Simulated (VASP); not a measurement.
Here is a VASP 6.6.1 calculation.

INCAR

```
  ALGO = Normal
  EDIFF = 1E-6
  ENCUT = 840
  GGA = PE
  GGA_COMPAT = False
  ISIF = 2
  ISMEAR = 0
  LASPH = True
  LCHARG = False
  LREAL = False
  LWAVE = False
  NBANDS = 44
  NELM = 120
  PREC = Accurate
  SIGMA = 0.1
```

File KPOINTS:

```
k-points
0
Gamma
  4 4 4
```

Contents of POSCAR:

```
MgCdC4N4
1.0
    6.2647184822      0.0000000000      0.0000000000
    0.0000000000      6.2647184822      0.0000000000
    0.0000000000      0.0000000000      6.2647184822
Mg Cd C N
1 1 4 4
Direct
    0.5000000000      0.5000000000      0.5000000000
    0.0000000000      0.0000000000      0.0000000000
    0.2047141825      0.2047141825      0.2047141825
    0.2047141825      0.7952858175      0.7952858175
    0.7952858175      0.2047141825      0.7952858175
    0.7952858175      0.7952858175      0.2047141825
    0.3119660312      0.3119660312      0.3119660312
    0.3119660312      0.6880339688      0.6880339688
    0.6880339688      0.3119660312      0.6880339688
    0.6880339688      0.6880339688      0.3119660312
```

Potentials or basis: VASP PAW PBE potentials, release 64 (Mg_sv, Cd_sv_GW, C, N).

Command:

```bash
$ cat potpaw_PBE.64/Mg_sv/POTCAR potpaw_PBE.64/Cd_sv_GW/POTCAR potpaw_PBE.64/C/POTCAR potpaw_PBE.64/N/POTCAR > POTCAR
$ mpirun -np 1 vasp_std > vasp.out
```

(1) Estimate the pressure.

(2) Estimate the band gap on the k mesh.

(3) Predict the largest force.

## Answers

(1) 0.6 GPa.

(2) 6.15 eV (least direct gap 6.28 eV).

(3) 0.407 eV/Å.

Cost: the PBE single point behind this (10 atoms in its input) took 2.5 min of wall time on one MPI rank of Intel Xeon 6975P-C (Granite Rapids). The host was shared, so the time is rough.
